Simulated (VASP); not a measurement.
# Au (P6_3/mmc) in VASP: a series of runs

Au is run at these levels: LDA; tasks: electric field gradients.

Program: VASP 6.6.1. These are calculated values, not measurements. Logs are shortened: lines on timing, memory, paths and dates and some standing lists are left out, and cuts for length are marked.

## (1) The cell of the first run

Symmetry: P6_3/mmc, No. 194, hexagonal system. Conventional cell: a = 2.900 Å, b = 2.900 Å, c = 4.929 Å, α = 90.00°, β = 90.00°, γ = 120.00°. Within 3.8 Å of Au (site symmetry -6m2) lie 12 Au at 2.90 to 2.98 Å.

This isn't the form of Au at room conditions, which is fcc.

## (2) Electric field gradients, LDA (zz strain of +1 %)

Input file INCAR:

```
ALGO     = Normal         # electronic algorithm
EDIFF    = 1E-8           # SCF threshold, eV
ENCUT    = 400            # plane-wave cutoff, eV
GGA      = CA             # functional
GGA_COMPAT= False        
ISIF     = 2              # what is computed and relaxed
ISMEAR   = -1             # smearing method
LASPH    = True           # aspherical terms in the spheres
LCHARG   = False          # write CHGCAR
LEFG     = True         
LREAL    = False          # projectors in reciprocal space
LWAVE    = False          # write WAVECAR
NBANDS   = 18             # bands
NELM     = 120            # most SCF steps
PREC     = Accurate       # precision mode
SIGMA    = 0.03           # smearing width, eV
```

Input file KPOINTS:

```
k-points
0
Gamma
  14 14 8
```

Input file POSCAR:

```
Au
1.0
    2.8999984104      0.0000000000      0.0000000000
   -1.4499992052      2.5114722944      0.0000000000
    0.0000000000      0.0000000000      4.9288000000
Au
2
Direct
    0.3333333333      0.6666666667      0.7500000000
    0.6666666667      0.3333333333      0.2500000000
```

Potentials or basis: VASP PAW LDA potentials, release 64 (Au).

Launch:

```console
cat potpaw_LDA.64/Au/POTCAR > POTCAR
mpirun -np 1 vasp_std > vasp.out
```

OUTCAR:

```text
EDIFF = 1E-8
   ENCUT = 400
   GGA = CA
   ISIF = 2
   ISMEAR = -1
   LASPH = True
   LREAL = False
   NELM = 120
   PREC = Accurate

 ion  position               nearest neighbor table
   1  0.333  0.667  0.750-   2 2.98   2 2.98   2 2.98   2 2.98   2 2.98   2 2.98
   2  0.667  0.333  0.250-   1 2.98   1 2.98   1 2.98   1 2.98   1 2.98   1 2.98

  LATTYP: Found a hexagonal cell.
 ALAT       =     2.8999984104
 C/A-ratio  =     1.6995871385

  Lattice vectors:

 A1 = (   2.8999984104,   0.0000000000,   0.0000000000)
 A2 = (  -1.4499992052,   2.5114722944,   0.0000000000)
 A3 = (   0.0000000000,   0.0000000000,   4.9288000000)

Analysis of symmetry for initial positions (statically):
=====================================================================
 Subroutine PRICEL returns:
 Original cell was already a primitive cell.

 Routine SETGRP: Setting up the symmetry group for a
 hexagonal supercell.

 Subroutine GETGRP returns: Found 24 space group operations
 (whereof 12 operations were pure point group operations)
 out of a pool of 24 trial point group operations.

The static configuration has the point symmetry D_3d.
 The point group associated with its full space group is D_6h.

Analysis of symmetry for dynamics (positions and initial velocities):
=====================================================================
 Subroutine PRICEL returns:
 Original cell was already a primitive cell.

 Routine SETGRP: Setting up the symmetry group for a
 hexagonal supercell.

 Subroutine GETGRP returns: Found 24 space group operations
 (whereof 12 operations were pure point group operations)
 out of a pool of 24 trial point group operations.

The dynamic configuration has the point symmetry D_3d.
 The point group associated with its full space group is D_6h.

 Subroutine INISYM returns: Found 24 space group operations
 (whereof 12 operations are pure point group operations),
 and found     1 'primitive' translations

----------------------------------------------------------------------------------------

                                     Primitive cell

  volume of cell :      35.8978

  direct lattice vectors                    reciprocal lattice vectors
     2.899998410  0.000000000  0.000000000     0.344827775  0.199086409  0.000000000
    -1.449999205  2.511472294  0.000000000     0.000000000  0.398172818  0.000000000
[... 116 lines left out ...]
 non-spin polarized calculation
  energy-cutoff  :      400.00
  volume of cell :       35.90
 maximum number of plane-waves:       667
 NGX is ok and might be reduce to    20

 number of electron      21.9999992 magnetization

 Free energy of the ion-electron system (eV)
  ---------------------------------------------------
  ext. energy  EPLUGINS =         0.00000000
  ---------------------------------------------------
  free energy    TOTEN  =        -8.76539653 eV

  energy without entropy =       -8.76157500  energy(sigma->0) =       -8.76348576

 E-fermi :   8.4140     XC(G=0): -12.6830

 val. band max:        8.4123748768   @ k =   0.4286   0.0714   0.2500
 cond. band min:       8.4269305472   @ k =   0.3571   0.1429   0.2500
 fundamental gap:      0.0145556703
 Fermi energy:         8.4140141124

 k-point     1 :       0.0000    0.0000    0.0000
  band No.  band energies     occupation
      1      -0.9503      2.00000
      2       1.4086      2.00000
      3       3.7658      2.00000
      4       4.0834      2.00000
      5       4.0834      2.00000
      6       4.3553      2.00000
[... 481 lines left out ...]
      5       3.9277      2.00000
      6       4.0411      2.00000
[... 10 lines left out ...]
     17      19.1113      0.00000
     18      19.3421      0.00000

 [... further k-points ...]
[... 5 lines left out ...]
  --------------------------------------------------------------------------------------
  -------------------------------------------------------------------------------------
  Total       -2.5685875     -2.5685875     -2.5117360      0.0000000      0.0000000      0.0000000
  in kB     -114.6403740   -114.6403740   -112.1029964      0.0000000      0.0000000      0.0000000
  external PRESSURE =    -113.7945814 kB  Pullay stress =       0.0000000 kB

 VOLUME and BASIS-vectors are now :
 -----------------------------------------------------------------------------
  energy-cutoff  :      400.00
  volume of cell :       35.90
      direct lattice vectors                 reciprocal lattice vectors
     2.899998410  0.000000000  0.000000000     0.344827775  0.199086409  0.000000000
    -1.449999205  2.511472294  0.000000000     0.000000000  0.398172818  0.000000000
     0.000000000  0.000000000  4.928800000     0.000000000  0.000000000  0.202889141

 POSITION                                       TOTAL-FORCE (eV/Angst)
 -----------------------------------------------------------------------------------
     -0.00000      1.67431      3.69660        -0.000000      0.000000      0.000000
      1.45000      0.83716      1.23220         0.000000      0.000000      0.000000
 -----------------------------------------------------------------------------------
    total drift:                               -0.000000      0.000000     -0.000000

  FREE ENERGIE OF THE ION-ELECTRON SYSTEM (eV)
  ---------------------------------------------------
  free  energy   TOTEN  =        -8.7653965295 eV

  energy  without entropy=       -8.7615749969  energy(sigma->0) =       -8.76348576

 Electric field gradients (V/A^2)
---------------------------------------------------------------------
 ion       V_xx      V_yy      V_zz      V_xy      V_xz      V_yz
---------------------------------------------------------------------
   1     -11.560   -11.561    23.121    -0.000     0.000    -0.000
   2     -11.560   -11.561    23.121    -0.000    -0.000     0.000
---------------------------------------------------------------------

 Electric field gradients after diagonalization (V/A^2)
 (convention: |V_zz| > |V_xx| > |V_yy|)
----------------------------------------------------------------------
 ion       V_xx      V_yy      V_zz     asymmetry (V_yy - V_xx)/ V_zz
----------------------------------------------------------------------
   1     -11.561   -11.560    23.121       0.000
   2     -11.561   -11.560    23.121       0.000
----------------------------------------------------------------------

           NMR quadrupolar parameters

 Cq : quadrupolar parameter    Cq=e*Q*V_zz/h
 eta: asymmetry parameters     (V_yy - V_xx)/ V_zz
 Q  : nuclear electric quadrupole moment in mb (millibarn)
----------------------------------------------------------------------
 ion       Cq(MHz)       eta       Q (mb)
----------------------------------------------------------------------
   1       0.056       0.000       1.000
   2       0.056       0.000       1.000
----------------------------------------------------------------------
```

stdout:

```text
POSCAR found type information on POSCAR Au
 POSCAR found :  1 types and       2 ions
 scaLAPACK will be used
 LDA part: xc-table for (Slater(with rela. corr.)+CA(PZ))
 , standard interpolation
 POSCAR, INCAR and KPOINTS ok, starting setup
 FFT: planning ... GRIDC
 FFT: planning ... GRID_SOFT
 FFT: planning ... GRID
 WAVECAR not read
 entering main loop
ion   1

ion   2
```

Run time: 52 s. Hardware: 1 thread of Intel Xeon (Emerald Rapids), shared host; peak memory 0.16 GiB.

Results:

| Item | Value |
| --- | --- |
| Free energy | -8.7654 eV |
| Pressure | -11.4 GPa |
| Band gap on the k mesh | zero (bands 11 and 12 overlap by 6.28 eV) |
| Largest electric field gradient by atom | Au +23.1 V/Å² |

Electric field gradients, principal values (V/Å²):
```csv
atom,least,middle,greatest (by size)
1 Au,-11.560,-11.561,23.121
2 Au,-11.560,-11.561,23.121
```

Caveat: the cell differs from its parent crystal (zz strain of +1 %); the cell stands under tension; without QUAD_EFG the Cq values of the log hold for a quadrupole moment of 1 mb, not for the nuclei; spin-orbit coupling is left out, which moves the levels of the heavy elements.

## (3) Electric field gradients, LDA (equal xx and yy strain of +2 %)

Input file INCAR:

```
ALGO     = Normal         # electronic algorithm
EDIFF    = 1E-8           # SCF threshold, eV
ENCUT    = 400            # plane-wave cutoff, eV
GGA_COMPAT= F            
ISIF     = 2              # what is computed and relaxed
ISMEAR   = -1             # smearing method
LASPH    = T              # aspherical terms in the spheres
LCHARG   = F              # write CHGCAR
LEFG     = T            
LREAL    = F              # projectors in reciprocal space
LWAVE    = F              # write WAVECAR
NBANDS   = 18             # bands
NELM     = 120            # most SCF steps
PREC     = Accurate       # precision mode
SIGMA    = 0.03           # smearing width, eV
```

KPOINTS is that of step 2.

Input file POSCAR:

```
Au
1.0
    2.9579983786      0.0000000000      0.0000000000
   -1.4789991893      2.5617017403      0.0000000000
    0.0000000000      0.0000000000      4.8800000000
Au
2
Direct
    0.3333333333      0.6666666667      0.7500000000
    0.6666666667      0.3333333333      0.2500000000
```

Potentials or basis: VASP PAW LDA potentials, release 64 (Au).

Launch:

```console
cat potpaw_LDA.64/Au/POTCAR > POTCAR
mpirun -np 1 vasp_std > vasp.out
```

OUTCAR:

```text
EDIFF = 1E-8
   ENCUT = 400
   ISIF = 2
   ISMEAR = -1
   LASPH = T
   LREAL = F
   NELM = 120
   PREC = Accurate

 ion  position               nearest neighbor table
   1  0.333  0.667  0.750-   2 2.98   2 2.98   2 2.98   2 2.98   2 2.98   2 2.98
   2  0.667  0.333  0.250-   1 2.98   1 2.98   1 2.98   1 2.98   1 2.98   1 2.98

  LATTYP: Found a hexagonal cell.
 ALAT       =     2.9579983786
 C/A-ratio  =     1.6497642579

  Lattice vectors:

 A1 = (   2.9579983786,   0.0000000000,   0.0000000000)
 A2 = (  -1.4789991893,   2.5617017403,   0.0000000000)
 A3 = (   0.0000000000,   0.0000000000,   4.8800000000)

Analysis of symmetry for initial positions (statically):
=====================================================================
 Subroutine PRICEL returns:
 Original cell was already a primitive cell.

 Routine SETGRP: Setting up the symmetry group for a
 hexagonal supercell.

 Subroutine GETGRP returns: Found 24 space group operations
 (whereof 12 operations were pure point group operations)
 out of a pool of 24 trial point group operations.

The static configuration has the point symmetry D_3d.
 The point group associated with its full space group is D_6h.

Analysis of symmetry for dynamics (positions and initial velocities):
=====================================================================
 Subroutine PRICEL returns:
 Original cell was already a primitive cell.

 Routine SETGRP: Setting up the symmetry group for a
 hexagonal supercell.

 Subroutine GETGRP returns: Found 24 space group operations
 (whereof 12 operations were pure point group operations)
 out of a pool of 24 trial point group operations.

The dynamic configuration has the point symmetry D_3d.
 The point group associated with its full space group is D_6h.

 Subroutine INISYM returns: Found 24 space group operations
 (whereof 12 operations are pure point group operations),
 and found     1 'primitive' translations

----------------------------------------------------------------------------------------

                                     Primitive cell

  volume of cell :      36.9782

  direct lattice vectors                    reciprocal lattice vectors
     2.957998379  0.000000000  0.000000000     0.338066446  0.195182754  0.000000000
    -1.478999189  2.561701740  0.000000000     0.000000000  0.390365508  0.000000000
     0.000000000  0.000000000  4.880000000     0.000000000  0.000000000  0.204918033

  length of vectors
     2.957998379  2.957998379  4.880000000     0.390365508  0.390365508  0.204918033

  position of ions in fractional coordinates (direct lattice)
     0.333333333  0.666666667  0.750000000
     0.666666667  0.333333333  0.250000000

  ion indices of the primitive-cell ions
   primitive index   ion index
                 1           1
                 2           2

----------------------------------------------------------------------------------------

 KPOINTS: k-points

Automatic generation of k-mesh.
 Grid dimensions read from file:
 generate k-points for:   14   14    8

[... 65 lines left out ...]
   EDIFFG = 0.1E-06   stopping-criterion for IOM
   NSW    =      0    number of steps for IOM
   IBRION =     -1    ionic relax: 0-MD 1-quasi-New 2-CG
   NFREE  =      0    steps in history (QN), initial steepest desc. (CG)
   ISIF   =      2    stress and relaxation
   ISYM   =      2    0-nonsym 1-usesym 2-fastsym
   POTIM  = 0.5000    time-step for ionic-motion
   TEBEG  =    0.0;   TEEND  =   0.0 temperature during run
   PSTRESS=    0.0 pullay stress
   NELECT =      22.0000    total number of electrons
   NUPDOWN=      -1.0000    fix difference up-down
   EMIN   =  10.00;   EMAX   =-10.00  energy-range for DOS
   EFERMI =   0.00;   METHOD = LEGACY
   ISMEAR =    -1;   SIGMA  =   0.03  broadening in eV -4-tet -1-fermi 0-gaus
   EFERMI_NEDOS =   21; number of points for ismear=-14 and -15
   IALGO  =     38    algorithm
   IMIX   =      4    mixing-type and parameters
     AMIX     =   0.40;   BMIX     =  1.00
     AMIX_MAG =   1.60;   BMIX_MAG =  1.00
  volume/ion in A,a.u.               =      18.49       124.77
  Fermi-wavevector in a.u.,A,eV,Ry     =   1.376893  2.601951 25.794403  1.895835
  Thomas-Fermi vector in A             =   2.502096
   LORBIT       =      0    0 simple, 1 ext, 2 COOP (PROOUT), +10 PAW based schemes
   GGA     = CA    functional components
   LHFCALC =     F    Hartree Fock is set to
   AEXX    =    0.0000 exact exchange contribution
   IVDW    =     0    specifies the selected vdW correction
   LEPSILON=     F    determine dielectric tensor
   LRPA    =     F    only Hartree local field effects (RPA)
 non-spin polarized calculation
  energy-cutoff  :      400.00
  volume of cell :       36.98
 maximum number of plane-waves:       687
 NGX is ok and might be reduce to    20

 number of electron      22.0000000 magnetization

 Free energy of the ion-electron system (eV)
  ---------------------------------------------------
  ext. energy  EPLUGINS =         0.00000000
  ---------------------------------------------------
  free energy    TOTEN  =        -8.67597155 eV

  energy without entropy =       -8.67299897  energy(sigma->0) =       -8.67448526

 E-fermi :   7.8905     XC(G=0): -12.5150

 val. band max:        7.8810740712   @ k =   0.4286   0.0714   0.2500
 cond. band min:       7.8915617373   @ k =   0.4286   0.0714   0.1250
 fundamental gap:      0.0104876660
 Fermi energy:         7.8905499140

 k-point     1 :       0.0000    0.0000    0.0000
  band No.  band energies     occupation
      1      -1.1194      2.00000
      2       1.2929      2.00000
      3       3.6096      2.00000
      4       3.7822      2.00000
      5       3.7822      2.00000
      6       4.0716      2.00000
[... 481 lines left out ...]
      5       3.6056      2.00000
      6       3.7401      2.00000
[... 10 lines left out ...]
     17      18.4611      0.00000
     18      18.7541      0.00000

 [... further k-points ...]
[... 5 lines left out ...]
  --------------------------------------------------------------------------------------
  -------------------------------------------------------------------------------------
  Total       -3.4422819     -3.4422819     -3.3027988      0.0000000     -0.0000000      0.0000000
  in kB     -149.1456861   -149.1456861   -143.1022253      0.0000000     -0.0000000      0.0000000
  external PRESSURE =    -147.1311992 kB  Pullay stress =       0.0000000 kB

 VOLUME and BASIS-vectors are now :
 -----------------------------------------------------------------------------
  energy-cutoff  :      400.00
  volume of cell :       36.98
      direct lattice vectors                 reciprocal lattice vectors
     2.957998379  0.000000000  0.000000000     0.338066446  0.195182754  0.000000000
    -1.478999189  2.561701740  0.000000000     0.000000000  0.390365508  0.000000000
     0.000000000  0.000000000  4.880000000     0.000000000  0.000000000  0.204918033

 POSITION                                       TOTAL-FORCE (eV/Angst)
 -----------------------------------------------------------------------------------
     -0.00000      1.70780      3.66000         0.000000      0.000000      0.000000
      1.47900      0.85390      1.22000         0.000000     -0.000000      0.000000
 -----------------------------------------------------------------------------------
    total drift:                               -0.000000      0.000000     -0.000000

  FREE ENERGIE OF THE ION-ELECTRON SYSTEM (eV)
  ---------------------------------------------------
  free  energy   TOTEN  =        -8.6759715540 eV

  energy  without entropy=       -8.6729989713  energy(sigma->0) =       -8.67448526

 Electric field gradients (V/A^2)
---------------------------------------------------------------------
 ion       V_xx      V_yy      V_zz      V_xy      V_xz      V_yz
---------------------------------------------------------------------
   1      -5.839    -5.838    11.676     0.001     0.000    -0.000
   2      -5.839    -5.838    11.676     0.001    -0.000     0.000
---------------------------------------------------------------------

 Electric field gradients after diagonalization (V/A^2)
 (convention: |V_zz| > |V_xx| > |V_yy|)
----------------------------------------------------------------------
 ion       V_xx      V_yy      V_zz     asymmetry (V_yy - V_xx)/ V_zz
----------------------------------------------------------------------
   1      -5.839    -5.837    11.676       0.000
   2      -5.839    -5.837    11.676       0.000
----------------------------------------------------------------------

           NMR quadrupolar parameters

 Cq : quadrupolar parameter    Cq=e*Q*V_zz/h
 eta: asymmetry parameters     (V_yy - V_xx)/ V_zz
 Q  : nuclear electric quadrupole moment in mb (millibarn)
----------------------------------------------------------------------
 ion       Cq(MHz)       eta       Q (mb)
----------------------------------------------------------------------
   1       0.028       0.000       1.000
   2       0.028       0.000       1.000
----------------------------------------------------------------------
```

It took 46 s on 1 thread of Intel Xeon (Emerald Rapids), shared host; peak memory 0.16 GiB.

What came out:

```
Free energy                             : -8.6760 eV
Pressure                                : -14.7 GPa
Band gap on the k mesh                  : zero (bands 11 and 12 overlap by 6.03 eV)
Largest electric field gradient by atom : Au +11.7 V/Å²
```

Electric field gradients, principal values (V/Å²):
| atom | least | middle | greatest (by size) |
| --- | --- | --- | --- |
| 1 Au | -5.837 | -5.839 | 11.676 |
| 2 Au | -5.837 | -5.839 | 11.676 |

Caveat: the cell differs from its parent crystal (equal xx and yy strain of +2 %); the cell stands under tension; without QUAD_EFG the Cq values of the log hold for a quadrupole moment of 1 mb, not for the nuclei; spin-orbit coupling is left out, which moves the levels of the heavy elements.

(Part 1 of 3 ends here.)

The gap in the log of VASP goes by the Fermi energy; the results here count the filled bands.